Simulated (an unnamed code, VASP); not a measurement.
**Sc3BN2 in VASP and in the unnamed code**

INCAR

```
SYSTEM = Sc3BN2
PREC = Accurate ; ENCUT = 600
EDIFF = 1E-6 ; ISMEAR = 0
SIGMA = 0.1 ; LREAL = .FALSE.
LASPH = .TRUE. ; NELM = 150
ALGO = Normal ; ISIF = 3
LWAVE = .FALSE. ; LCHARG = .FALSE.
ISPIN = 2 ; MAGMOM = 0 0 0 0 1 1
LORBIT = 11 ; LMAXMIX = 4
GGA = PE ; IBRION = 2
NSW = 90 ; EDIFFG = -0.04
```

File KPOINTS:

```
Automatic mesh
0
G
  4 4 4
  0 0 0
```

POSCAR

```
Sc3BN2
1.0
    4.3316837900      0.0000000000      0.0000000000
    0.0000000000      4.3316837900      0.0000000000
    0.0000000000      0.0000000000      5.0017590800
Sc B N
3 1 2
Direct
    0.5000000000      0.5000000000      0.5000000000
    0.5000000000      0.5000000000      0.0000000000
    0.0000000000      0.0000000000      0.5000000000
    0.0000000000      0.0000000000      0.0000000000
    0.0000000000      0.5000000000      0.5000000000
    0.5000000000      0.0000000000      0.5000000000
```

Input for the unnamed code:

```yaml
crystal:
  lattice:
    - [4.33168379, 0.0, 0.0]
    - [0.0, 4.33168379, 0.0]
    - [0.0, 0.0, 5.00175908]
  atoms:
    - { symbol: Sc, position: [0.5, 0.5, 0.5] }
    - { symbol: Sc, position: [0.5, 0.5, 0.0] }
    - { symbol: Sc, position: [0.0, 0.0, 0.5] }
    - { symbol: B, position: [0.0, 0.0, 0.0] }
    - { symbol: "N", position: [0.0, 0.5, 0.5], spin: 1.0 }
    - { symbol: "N", position: [0.5, 0.0, 0.5], spin: 1.0 }
basis:
  ecutwfc: 420
kpoints:
  mp_grid: { grid: [4, 4, 4] }
hamiltonian:
  xc: pbe
scf:
  occupations: { method: gaussian, width: 0.1 }
  lower_state_search: "off"
output:
  forces: true
  stress: true
  eigenvalues: true
  populations: true
magnetization:
  spin_polarized: true
relax:
  adjacent_minimum: "off"
  f_tol: 0.04
  max_steps: 70
  cell: { stress_tol: 0.4 }
```

Alike in both runs: task relaxation of cell and atoms; functional PBE; k mesh 4 × 4 × 4; occupations gaussian, width 0.1 eV; collinear spin.

|  | VASP | unnamed code |
| --- | --- | --- |
| version | VASP 6.6.1 | unnamed code |
| potentials or method | VASP PAW PBE potentials, release 64 (Sc_sv, B, N), cutoff 600 eV | scalar-relativistic, plane waves, PAW |
| valence electrons in the cell | 46 | 46 |

```tsv
	VASP	unnamed code	unnamed code less VASP
gap on the k mesh at the Fermi level, each at its own relaxed structure (eV)	none	none	-
net moment per atom (μB)	0.00	0.23	+0.230
size of the moment on the site where the two differ most (μB)	0.00	0.53	+0.529
relaxed volume (Å³/atom)	18.16	18.28	+0.120
relaxed cell length with the largest relative difference (Å)	6.233	6.299	+0.0655
```

The net moments are unlike, so the other rows may belong to different states. Site moments also hang on the region over which each program counts them. A gap of «none» marks a metal or a gap that the smearing closes.

The k mesh is coarse, so the values compare programs but aren't converged. Noted on VASP's run: the volume moved by over 15 %.

Time and hardware:

- unnamed code: 213 s of wall time on 1 thread of an AMD EPYC (Zen 3), started by `dft run input.yaml --threads 1 --pin off --max-ram 2560MiB --backend cpu --events-out ev --progress --plain --runs-dir out`.

Each time is that of a single run on a shared host, so it is rough. The unnamed code's time covers its whole relaxation, of 9 steps. The unnamed code was a development build. These times show the scale of the cost.
